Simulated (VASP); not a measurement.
A run of VASP 6.6.1 is set up as follows.

The input INCAR:

```
SYSTEM = Mg3ZnS4
PREC = Accurate
ENCUT = 520
EDIFF = 1E-6
ISMEAR = 0
SIGMA = 0.01
LREAL = .False.
LASPH = .True.
NELM = 80
ALGO = Normal
ISIF = 2
LWAVE = .False.
LCHARG = .False.
GGA = PE
NBANDS = 31
```

KPOINTS

```
regular mesh
0
Gamma
  6 6 6
  0 0 0
```

POSCAR

```
Mg3ZnS4
1.0
   -2.8463860809      2.8463860809      5.6837909673
    2.8463860809     -2.8463860809      5.6837909673
    2.8463860809      2.8463860809     -5.6837909673
Mg S Zn
3 4 1
Direct
    0.7500000000      0.2500000000      0.5000000000
    0.5000000000      0.5000000000      0.0000000000
    0.2500000000      0.7500000000      0.5000000000
    0.1207126218      0.6349519402      0.0000000000
    0.8792873782      0.8792873782      0.5142393183
    0.6349519402      0.1207126218      0.0000000000
    0.3650480598      0.3650480598      0.4857606817
    0.0000000000      0.0000000000      0.0000000000
```

Potentials or basis: VASP PAW PBE potentials, release 64 (Mg, S, Zn).

Launch:

```bash
$ cat potpaw_PBE.64/Mg/POTCAR potpaw_PBE.64/S/POTCAR potpaw_PBE.64/Zn/POTCAR > POTCAR
$ mpirun -np 1 vasp_std > vasp.out
```

Problem. Predict the largest force.

Solution. 0.012 eV/Å.

Problem. What does it give for the band gap on the k mesh?

Solution. 2.85 eV.

Forces in eV/Å, atoms in the order of the input:
```
Mg   0.000  0.000  0.000
Mg   0.000  0.000  0.000
Mg   0.000  0.000  0.000
S   -0.007  0.007 -0.007
S   -0.007 -0.007  0.007
S    0.007 -0.007 -0.007
S    0.007  0.007  0.007
Zn   0.000  0.000  0.000
```

A k mesh can miss the band edges.

The PBE single point behind this (8 atoms in its input) needed 3.7 min of wall time on one MPI rank of AMD EPYC 7R13 (Zen 3). The host was shared, so the time is rough.
